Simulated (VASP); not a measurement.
# CsYbS2 (P6_3/mmc) in VASP: single point with LDA+U

Aim: the single point of CsYbS2 with LDA+U.

All numbers are computed with VASP 6.6.1; they aren't measurements. Logs are shortened: lines on timing, memory, paths and dates and some standing lists are left out, and cuts for length are marked.

## 1. The cell of the first run

Symmetry: P6_3/mmc, No. 194, hexagonal system. The conventional cell has a = 4.246 Å, b = 4.246 Å, c = 15.719 Å, α = 90.00°, β = 90.00°, γ = 120.00°. Cs (site symmetry -6m2) has 6 S at 3.51 Å and 6 Cs at 4.25 Å and 6 Yb at 4.63 Å within 4.7 Å. S (site symmetry 3m) has 3 Yb at 2.83 Å and 3 Cs at 3.51 Å and 3 S at 3.75 Å within 3.8 Å. Yb (site symmetry -3m) has 6 S at 2.83 Å within 3.7 Å.

## 2. Single point, LDA+U, collinear spin, ferromagnetic start

File INCAR:

```
SYSTEM = CsYbS2
PREC = Accurate ; ENCUT = 520
EDIFF = 1E-6 ; ISMEAR = 0
SIGMA = 0.05 ; LREAL = .False.
LASPH = .True. ; NELM = 150
ALGO = Normal ; ISIF = 2
LWAVE = .False. ; LCHARG = .False.
ISPIN = 2 ; MAGMOM = 0.01 0.01 0.14 0.14 0.14 0.14 0.7 0.7
LORBIT = 11 ; LMAXMIX = 6
LDAU = .True. ; LDAUTYPE = 1
LDAUL = -1 -1 3 ; LDAUU = 0 0 8
LDAUJ = 0 0 0.5 ; LDAUPRINT = 1
GGA = CA ; NBANDS = 59
```

File KPOINTS:

```
regular mesh
0
Gamma
  5 5 2
  0 0 0
```

File POSCAR:

```
CsYbS2
1.0
    4.2464761300      0.0000000000      0.0000000000
   -2.1232380600      3.6775562000      0.0000000000
    0.0000000000      0.0000000000     15.7190260100
Cs S Yb
2 4 2
Direct
    0.6666666667      0.3333333333      0.2500000000
    0.3333333333      0.6666666667      0.7500000000
    0.6666666667      0.3333333333      0.9096850000
    0.3333333333      0.6666666667      0.0903150000
    0.3333333333      0.6666666667      0.4096850000
    0.6666666667      0.3333333333      0.5903150000
    0.0000000000      0.0000000000      0.5000000000
    0.0000000000      0.0000000000      0.0000000000
```

Potentials or basis: VASP PAW PBE potentials, release 64 (Cs_sv, S, Yb).

Started as:

```
cat potpaw_PBE.64/Cs_sv/POTCAR potpaw_PBE.64/S/POTCAR potpaw_PBE.64/Yb/POTCAR > POTCAR
mpirun -np 1 vasp_std > vasp.out
```

OUTCAR:

```text
SYSTEM = CsYbS2
   PREC = Accurate
   ENCUT = 520
   EDIFF = 1E-6
   ISMEAR = 0
   LREAL = .False.
   LASPH = .True.
   NELM = 150
   ISIF = 2
   ISPIN = 2
   LORBIT = 11
   GGA = CA

 ion  position               nearest neighbor table
   1  0.667  0.333  0.250-
   2  0.333  0.667  0.750-
   3  0.667  0.333  0.910-   8 2.83   8 2.83   8 2.83
   4  0.333  0.667  0.090-   8 2.83   8 2.83   8 2.83
   5  0.333  0.667  0.410-   7 2.83   7 2.83   7 2.83
   6  0.667  0.333  0.590-   7 2.83   7 2.83   7 2.83
   7  0.000  0.000  0.500-   5 2.83   6 2.83   6 2.83   5 2.83   6 2.83   5 2.83
   8  0.000  0.000  0.000-   4 2.83   3 2.83   4 2.83   3 2.83   3 2.83   4 2.83

  LATTYP: Found a hexagonal cell.
 ALAT       =     4.2464761300
 C/A-ratio  =     3.7016635744

  Lattice vectors:

 A1 = (   4.2464761300,   0.0000000000,   0.0000000000)
 A2 = (  -2.1232380600,   3.6775562000,   0.0000000000)
 A3 = (   0.0000000000,   0.0000000000,  15.7190260100)

Analysis of symmetry for initial positions (statically):
=====================================================================
 Subroutine PRICEL returns:
 Original cell was already a primitive cell.

 Routine SETGRP: Setting up the symmetry group for a
 hexagonal supercell.

 Subroutine GETGRP returns: Found 24 space group operations
 (whereof 12 operations were pure point group operations)
 out of a pool of 24 trial point group operations.

The static configuration has the point symmetry D_3d.
 The point group associated with its full space group is D_6h.

Analysis of symmetry for dynamics (positions and initial velocities):
=====================================================================
 Subroutine PRICEL returns:
 Original cell was already a primitive cell.

 Routine SETGRP: Setting up the symmetry group for a
 hexagonal supercell.

 Subroutine GETGRP returns: Found 24 space group operations
 (whereof 12 operations were pure point group operations)
 out of a pool of 24 trial point group operations.

The dynamic configuration has the point symmetry D_3d.
 The point group associated with its full space group is D_6h.

Analysis of structural, dynamic, and magnetic symmetry:
=====================================================================
 Subroutine PRICEL returns:
 Original cell was already a primitive cell.

 Routine SETGRP: Setting up the symmetry group for a
 hexagonal supercell.

 Subroutine GETGRP returns: Found 24 space group operations
 (whereof 12 operations were pure point group operations)
 out of a pool of 24 trial point group operations.

The overall configuration has the point symmetry D_3d.
 The point group associated with its full space group is D_6h.

 Subroutine INISYM returns: Found 24 space group operations
 (whereof 12 operations are pure point group operations),
[... 198 lines left out ...]
  0.0000 -0.0000 -0.0012 -0.0000 -0.0000  1.0019 -0.0000
 -0.0000  0.0000  0.0000 -0.0000 -0.0000 -0.0000  1.0001

 occupancies and eigenvectors

  o =  0.1424  v =  0.0000  0.0000  0.0000  0.0000  0.0000  0.0000  0.0000  0.6873  0.0000  0.0000  0.7264  0.0000  0.0000  0.0000      0.0000  0.0000  0.0000  0.0000  0.0000  0.0000  0.0000  0.0000  0.0000  0.0000  0.0000  0.0000  0.0000  0.0000
  o =  0.9978  v =  0.0000  0.0000  0.0000  0.0000  0.0000  0.0000  0.0000  0.7264 -0.0000  0.0000 -0.6873  0.0000 -0.0000  0.0000      0.0000  0.0000  0.0000  0.0000  0.0000  0.0000  0.0000  0.0000  0.0000  0.0000  0.0000  0.0000  0.0000  0.0000
  o =  0.9983  v =  0.6420 -0.0000  0.0000 -0.7667  0.0000 -0.0000  0.0000  0.0000  0.0000  0.0000  0.0000  0.0000  0.0000  0.0000      0.0000  0.0000  0.0000  0.0000  0.0000  0.0000  0.0000  0.0000  0.0000  0.0000  0.0000  0.0000  0.0000  0.0000
  o =  0.9990  v =  0.0000  0.0000  0.0000  0.0000  0.0000  0.0000  0.0000  0.0000  0.1487 -0.8511 -0.0000  0.3455 -0.3662  0.0000      0.0000  0.0000  0.0000  0.0000  0.0000  0.0000  0.0000  0.0000  0.0000  0.0000  0.0000  0.0000  0.0000  0.0000
  o =  0.9990  v =  0.0000  0.0000  0.0000  0.0000  0.0000  0.0000  0.0000  0.0000 -0.3662 -0.3455 -0.0000 -0.8511 -0.1487 -0.0000      0.0000  0.0000  0.0000  0.0000  0.0000  0.0000  0.0000  0.0000  0.0000  0.0000  0.0000  0.0000  0.0000  0.0000
  o =  0.9996  v =  0.0000 -0.1229  0.8757  0.0000 -0.3555  0.3027 -0.0000  0.0000  0.0000  0.0000  0.0000  0.0000  0.0000  0.0000      0.0000  0.0000  0.0000  0.0000  0.0000  0.0000  0.0000  0.0000  0.0000  0.0000  0.0000  0.0000  0.0000  0.0000
  o =  0.9996  v =  0.0000  0.3027  0.3555  0.0000  0.8757  0.1229  0.0000  0.0000  0.0000  0.0000  0.0000  0.0000  0.0000  0.0000      0.0000  0.0000  0.0000  0.0000  0.0000  0.0000  0.0000  0.0000  0.0000  0.0000  0.0000  0.0000  0.0000  0.0000
  o =  1.0001  v =  0.0000  0.0000  0.0000  0.0000  0.0000  0.0000  0.0000 -0.0000 -0.0000  0.0000  0.0000 -0.0000  0.0000  1.0000      0.0000  0.0000  0.0000  0.0000  0.0000  0.0000  0.0000  0.0000  0.0000  0.0000  0.0000  0.0000  0.0000  0.0000
  o =  1.0003  v = -0.0000 -0.0000  0.0000  0.0000 -0.0000  0.0000  1.0000  0.0000  0.0000  0.0000  0.0000  0.0000  0.0000  0.0000      0.0000  0.0000  0.0000  0.0000  0.0000  0.0000  0.0000  0.0000  0.0000  0.0000  0.0000  0.0000  0.0000  0.0000
  o =  1.0024  v =  0.0000  0.0000  0.0000  0.0000  0.0000  0.0000  0.0000  0.0000 -0.3455 -0.3662 -0.0000  0.1487  0.8511 -0.0000      0.0000  0.0000  0.0000  0.0000  0.0000  0.0000  0.0000  0.0000  0.0000  0.0000  0.0000  0.0000  0.0000  0.0000
  o =  1.0024  v =  0.0000  0.0000  0.0000  0.0000  0.0000  0.0000  0.0000  0.0000  0.8511 -0.1487 -0.0000 -0.3662  0.3455  0.0000      0.0000  0.0000  0.0000  0.0000  0.0000  0.0000  0.0000  0.0000  0.0000  0.0000  0.0000  0.0000  0.0000  0.0000
  o =  1.0029  v = -0.0000  0.3555  0.3027  0.0000 -0.1229 -0.8757  0.0000  0.0000  0.0000  0.0000  0.0000  0.0000  0.0000  0.0000      0.0000  0.0000  0.0000  0.0000  0.0000  0.0000  0.0000  0.0000  0.0000  0.0000  0.0000  0.0000  0.0000  0.0000
  o =  1.0029  v = -0.0000 -0.8757  0.1229  0.0000  0.3027 -0.3555 -0.0000  0.0000  0.0000  0.0000  0.0000  0.0000  0.0000  0.0000      0.0000  0.0000  0.0000  0.0000  0.0000  0.0000  0.0000  0.0000  0.0000  0.0000  0.0000  0.0000  0.0000  0.0000
  o =  1.0069  v = -0.7667  0.0000  0.0000 -0.6420  0.0000  0.0000 -0.0000  0.0000  0.0000  0.0000  0.0000  0.0000  0.0000  0.0000      0.0000  0.0000  0.0000  0.0000  0.0000  0.0000  0.0000  0.0000  0.0000  0.0000  0.0000  0.0000  0.0000  0.0000

 number of electron      89.9999983 magnetization       2.0002977

 Free energy of the ion-electron system (eV)
  ---------------------------------------------------
  ext. energy  EPLUGINS =         0.00000000
  ---------------------------------------------------
  free energy    TOTEN  =       -39.56161649 eV

  energy without entropy =      -39.56161637  energy(sigma->0) =      -39.56161643

 E-fermi :   1.3847     XC(G=0):  -9.2824

 val. band max:        1.2384706791   @ k =   0.0000   0.0000   0.0000
 cond. band min:       1.5527103631   @ k =   0.4000   0.2000   0.0000
 fundamental gap:      0.3142396840
 Fermi energy:         1.3847351772

 spin component 1

 k-point     1 :       0.0000    0.0000    0.0000
  band No.  band energies     occupation
      1     -51.2819      1.00000
      2     -51.2819      1.00000
      3     -23.3197      1.00000
      4     -23.3196      1.00000
      5     -23.2799      1.00000
      6     -23.2799      1.00000
[... 589 lines left out ...]
     56       7.0873      0.00000
     57       7.4622      0.00000
 Fermi energy:         1.3847351772

 spin component 2

 k-point     1 :       0.0000    0.0000    0.0000
  band No.  band energies     occupation
      1     -50.9353      1.00000
      2     -50.9353      1.00000
      3     -23.0964      1.00000
      4     -23.0963      1.00000
      5     -23.0255      1.00000
      6     -23.0255      1.00000
[... 589 lines left out ...]
     56       7.1340      0.00000
     57       7.5282      0.00000
 [bands above 57 left out]

------------------------ aborting loop because EDIFF is reached ----------------------------------------

  FORCE on cell =-STRESS in cart. coord.  units (eV):
  Direction    XX          YY          ZZ          XY          YZ          ZX
  --------------------------------------------------------------------------------------
  -------------------------------------------------------------------------------------
  Total      -11.6877608    -11.6877608     -7.3574029     -0.0000000      0.0000000     -0.0000000
  in kB      -76.2830869    -76.2830867    -48.0199255     -0.0000001      0.0000000     -0.0000000
  external PRESSURE =     -66.8620330 kB  Pullay stress =       0.0000000 kB

 VOLUME and BASIS-vectors are now :
 -----------------------------------------------------------------------------
  energy-cutoff  :      520.00
  volume of cell :      245.48
      direct lattice vectors                 reciprocal lattice vectors
     4.246476130  0.000000000  0.000000000     0.235489373  0.135959853  0.000000000
    -2.123238060  3.677556200  0.000000000     0.000000000  0.271919706  0.000000000
     0.000000000  0.000000000 15.719026010     0.000000000  0.000000000  0.063617173

 POSITION                                       TOTAL-FORCE (eV/Angst)
 -----------------------------------------------------------------------------------
      2.12324      1.22585      3.92976        -0.000000     -0.000000      0.000000
      0.00000      2.45170     11.78927        -0.000000      0.000000      0.000000
      2.12324      1.22585     14.29936         0.000000     -0.000000      0.602271
      0.00000      2.45170      1.41966        -0.000000      0.000000     -0.602271
      0.00000      2.45170      6.43985        -0.000000     -0.000000      0.602271
      2.12324      1.22585      9.27918         0.000000      0.000000     -0.602271
      0.00000      0.00000      7.85951        -0.000000     -0.000000      0.000000
      0.00000      0.00000      0.00000         0.000000     -0.000000      0.000000
 -----------------------------------------------------------------------------------
    total drift:                               -0.000001      0.000001     -0.000000

  FREE ENERGIE OF THE ION-ELECTRON SYSTEM (eV)
  ---------------------------------------------------
  free  energy   TOTEN  =       -39.5616164855 eV

  energy  without entropy=      -39.5616163690  energy(sigma->0) =      -39.56161643

 total charge

# of ion       s       p       d       f       tot
--------------------------------------------------
    1        1.887   4.653   0.047   0.000   6.587
    2        1.887   4.653   0.047   0.000   6.587
    3        1.313   2.375   0.000   0.000   3.688
    4        1.313   2.375   0.000   0.000   3.688
    5        1.313   2.375   0.000   0.000   3.688
    6        1.313   2.375   0.000   0.000   3.688
    7        2.146   5.980   0.460  13.143  21.729
    8        2.146   5.980   0.460  13.143  21.729
--------------------------------------------------
tot         13.316  30.765   1.015  26.286  71.383

 magnetization (x)

# of ion       s       p       d       f       tot
--------------------------------------------------
    1        0.000   0.002   0.001   0.000   0.003
    2        0.000   0.002   0.001   0.000   0.003
    3        0.001   0.033   0.000   0.000   0.034
    4        0.001   0.033   0.000   0.000   0.034
    5        0.001   0.033   0.000   0.000   0.034
    6        0.001   0.033   0.000   0.000   0.034
    7        0.001  -0.005   0.002   0.866   0.864
    8        0.001  -0.005   0.002   0.866   0.864
--------------------------------------------------
tot          0.005   0.126   0.006   1.733   1.870
```

It took 20 min on 1 thread of AMD EPYC 7R13 (Zen 3), shared host; peak memory 0.44 GiB.

What came out:

| Quantity | Value |
| --- | --- |
| Free energy | -39.5616 eV |
| Pressure | -6.7 GPa |
| Largest force | 0.602 eV/Å |
| Band gap on the k mesh | 0.31 eV (least direct gap 0.46 eV) |
| Net moment | 2.00 μB per cell |
| Site moments | Cs +0.00; S +0.03; Yb +0.86 μB |
| Valence electrons inside the program's atomic spheres | Cs 6.59; S 3.69; Yb 21.73 |

Forces in eV/Å, atoms in the order of the input:
```
Cs   0.000  0.000  0.000
Cs   0.000  0.000  0.000
S    0.000  0.000  0.602
S    0.000  0.000 -0.602
S    0.000  0.000  0.602
S    0.000  0.000 -0.602
Yb   0.000  0.000  0.000
Yb   0.000  0.000  0.000
```

Eigenvalues of the final occupation matrices:
```
    site  spin  trace                         eigenvalues
site 7 f     1   7.01  1.00 1.00 1.00 1.00 1.00 1.00 1.01
site 7 f     2   6.14  0.14 1.00 1.00 1.00 1.00 1.00 1.00
site 8 f     1   7.01  1.00 1.00 1.00 1.00 1.00 1.00 1.01
site 8 f     2   6.14  0.14 1.00 1.00 1.00 1.00 1.00 1.00
```

Caveat: the cell stands under tension; the PAW data sets were made with another functional, which shifts forces and pressure a little; spin-orbit coupling is left out, which moves the levels of the heavy elements.
